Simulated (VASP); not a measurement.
Y2Si3O:

```
CELL_PARAMETERS angstrom
4.35097 -1.73156 0.00000
4.35097 1.73156 0.00000
-0.67572 0.00000 7.60633
ATOMIC_POSITIONS crystal
Y 0.43855 0.43855 0.79225
Y 0.56145 0.56145 0.20775
Si 0.29185 0.29185 0.40129
Si 0.70815 0.70815 0.59871
Si 0.00000 0.00000 0.50000
O 0.00000 0.00000 0.00000
```

```yaml
Program: VASP 6.6.1
Task: relaxation of cell and atoms
Functional: PBE
Potentials_or_basis: VASP PAW PBE potentials, release 64 (Y_sv, Si, O)
Cutoff: 600 eV
k_mesh: 6 × 6 × 2
Occupations: gaussian, width 0.1 eV
Spin: no spin polarisation
```

At the start: pressure 1.3 GPa; volume 19.10 Å³/atom.

**Question.** How do energy, volume and symmetry change on relaxing?

**Answer.** Over 6 steps the energy falls by 6.8 meV/atom and the volume is 19.64 Å³/atom (+2.8 %); space group C2/m (No. 12, to 0.1 Å) before and after.

The path:
```
step  energy change (eV)  largest force (eV/Å)  pressure (GPa)  volume (Å³)
   1              0.0000                0.0571            1.31       114.61
   2             -0.0275                0.1258           -0.33       117.21
   3             -0.0287                0.1484           -0.77       117.97
   4             -0.0375                0.0852            0.30       117.24
   5             -0.0376                0.0812            0.44       117.15
   6             -0.0408                0.0327            0.15       117.83
```

Final structure:
```cif
data_structure
_symmetry_space_group_name_H-M 'P 1'
_symmetry_Int_Tables_number 1
_cell_length_a 4.8445
_cell_length_b 4.8445
_cell_length_c 7.5988
_cell_angle_alpha 95.234
_cell_angle_beta 95.234
_cell_angle_gamma 41.598
_cell_volume 117.83
loop_
_atom_site_label
_atom_site_type_symbol
_atom_site_fract_x
_atom_site_fract_y
_atom_site_fract_z
_atom_site_occupancy
Y1 Y 0.43911 0.43911 0.78985 1
Y2 Y 0.56089 0.56089 0.21015 1
Si1 Si 0.29245 0.29245 0.40193 1
Si2 Si 0.70755 0.70755 0.59807 1
Si3 Si 0.00000 0.00000 0.50000 1
O1 O 0.00000 0.00000 0.00000 1
```

Caveat: the k points lie up to 0.42 Å⁻¹ apart in the final cell, too coarse for converged energies and pressures of a metal.

Timing: the PBE cell relaxation behind this (6 atoms in its input) took 5.8 min of wall time on one MPI rank of Intel Xeon 6975P-C (Granite Rapids). Command: `mpirun -np 1 vasp_std > vasp.out`. The host was shared, so the time is rough.
